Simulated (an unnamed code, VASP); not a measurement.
**Two plane-wave programs on PtSeS3**

```
Pt Se S
1.0
     4.65180    0.00000    0.00000
     0.00000    4.65180    0.00000
     0.00000    0.00000    5.05374
Pt Se S
1 1 3
Cartesian
  0.0000 0.0000 5.0631
  2.3259 2.3259 3.5346
  2.3259 0.0000 4.4789
  0.0000 2.3259 4.4789
  0.0000 0.0000 2.3765
```

Change from the starting cell: species swapped into the SrHfO3 type (P4mm, No. 99).

Alike in both runs: functional PBE; k mesh 8 × 8 × 8; occupations gaussian, width 0.1 eV; no spin polarisation.

The unnamed code relaxed the structure, and its values are those at the end. VASP's run is a single point on that final structure, the one shown.

```csv
,VASP,unnamed code
version,VASP 6.6.1,unnamed code
potentials or method,"VASP PAW PBE potentials, release 64 (Pt, Se, S), cutoff 520 eV","scalar-relativistic, plane waves, PAW"
valence electrons in the cell,34,52
```

|  | VASP | unnamed code | unnamed code less VASP |
| --- | --- | --- | --- |
| gap on the k mesh at the Fermi level (eV) | none | none | - |
| pressure (GPa) | -0.1 | 0.0 | +0.12 |
| rms of the force components (eV/Å) | 0.004 | 0.002 | -0.0021 |

A gap of «none» marks a metal or a gap that the smearing closes. VASP's potentials hold 34 valence electrons a cell and the unnamed code's 52, so a difference there can come from the potentials and not from the codes.

Neither program's run includes spin-orbit coupling.

Cost of the runs:

- unnamed code: 200 s of wall time on 1 thread of an Arm Neoverse V1, started by `dft run input.yaml --threads 1 --pin off --max-ram 2560MiB --backend cpu --events-out ev --progress --plain --runs-dir out`.

Each run was timed once on a shared host, so it is rough. The unnamed code's time covers its whole relaxation, of 7 steps. The unnamed code was a development build.
